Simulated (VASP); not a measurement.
Set up this calculation in VASP 6.6.1, as the native input.

| Item | Value |
| --- | --- |
| Task | single point |
| Functional | r2SCAN |
| Potentials or basis | VASP PAW PBE potentials, release 64 (Mo_sv, S) |
| Cutoff | 520 eV |
| k mesh | 12 × 12 × 1 |
| Occupations | gaussian, width 0.05 eV |
| Spin | no spin polarisation |
| Dipole correction | no |
| Further INCAR settings | ALGO = Normal; EDIFF = 1e-06; NBANDS = 49 |

MoS2, a slab with vacuum:

```xyz
9
Lattice="3.1843 0.0000 0.0000 -1.5921 2.7577 0.0000 0.0000 0.0000 28.4188" Properties=species:S:1:pos:R:3 pbc="T T T"
Mo    1.5921    0.9192    0.0000
Mo    0.0000    1.8384   22.3733
Mo    0.0000    1.8384    6.4955
S     0.0000    1.8384    1.5527
S     1.5921    0.9192   23.4762
S     1.5921    0.9192    8.0476
S     0.0000    1.8384   26.8661
S     1.5921    0.9192   20.3712
S     1.5921    0.9192    4.9427
```

This cell differs from its parent crystal: atom 2 (Mo) moved +0.450 Å along Cartesian [0 0 1].

One way to write it, as run:

POSCAR

```
MoS2
1.0
    3.1842713585      0.0000000000      0.0000000000
   -1.5921356792      2.7576598890      0.0000000000
    0.0000000000      0.0000000000     28.4188140530
Mo S
3 6
Direct
    0.6666666667      0.3333333333      0.0000000000
    0.3333333333      0.6666666667      0.7872706256
    0.3333333333      0.6666666667      0.2285639549
    0.3333333333      0.6666666667      0.0546374042
    0.6666666667      0.3333333333      0.8260779181
    0.6666666667      0.3333333333      0.2831796040
    0.3333333333      0.6666666667      0.9453625958
    0.6666666667      0.3333333333      0.7168203960
    0.6666666667      0.3333333333      0.1739220819
```

INCAR.step1

```
SYSTEM = MoS2
ALGO = Normal
EDIFF = 1E-4
ENCUT = 520
GGA = PE
ISMEAR = 0
LASPH = .TRUE.
LCHARG = .FALSE.
LREAL = .FALSE.
LWAVE = .TRUE.
NBANDS = 49
NELM = 60
PREC = Accurate
SIGMA = 0.05
```

INCAR.step2

```
SYSTEM = MoS2
ALGO = Normal
EDIFF = 1E-6
ENCUT = 520
ISIF = 2
ISMEAR = 0
ISTART = 1
LASPH = .TRUE.
LCHARG = .FALSE.
LMIXTAU = .TRUE.
LREAL = .FALSE.
LWAVE = .FALSE.
METAGGA = R2SCAN
NBANDS = 49
NELM = 60
PREC = Accurate
SIGMA = 0.05
```

KPOINTS

```
k-points
0
G
  12 12 1
  0 0 0
```

Potentials or basis: VASP PAW PBE potentials, release 64 (Mo_sv, S).

Launch:

```sh
$ cat potpaw_PBE.64/Mo_sv/POTCAR potpaw_PBE.64/S/POTCAR > POTCAR
$ cp INCAR.step1 INCAR
$ mpirun -np 1 vasp_std > vasp.out
$ cp INCAR.step2 INCAR
$ mpirun -np 1 vasp_std > vasp.out
```

It gave:

```yaml
Largest_force: 9.501 eV/Å
Band_gap_on_the_k_mesh: zero (bands 39 and 40 overlap by 1.28 eV)
```

Caveat: the cell differs from its parent crystal (atom 2 (Mo) moved +0.450 Å along Cartesian [0 0 1]); there is no dipole correction, which matters where the two faces differ; the PAW data sets were made with another functional, which shifts forces and pressure a little.

It took 14 min on 1 thread of Intel(R) Xeon(R) 6975P-C (Granite Rapids) (shared host), peak memory 0.47 GiB.
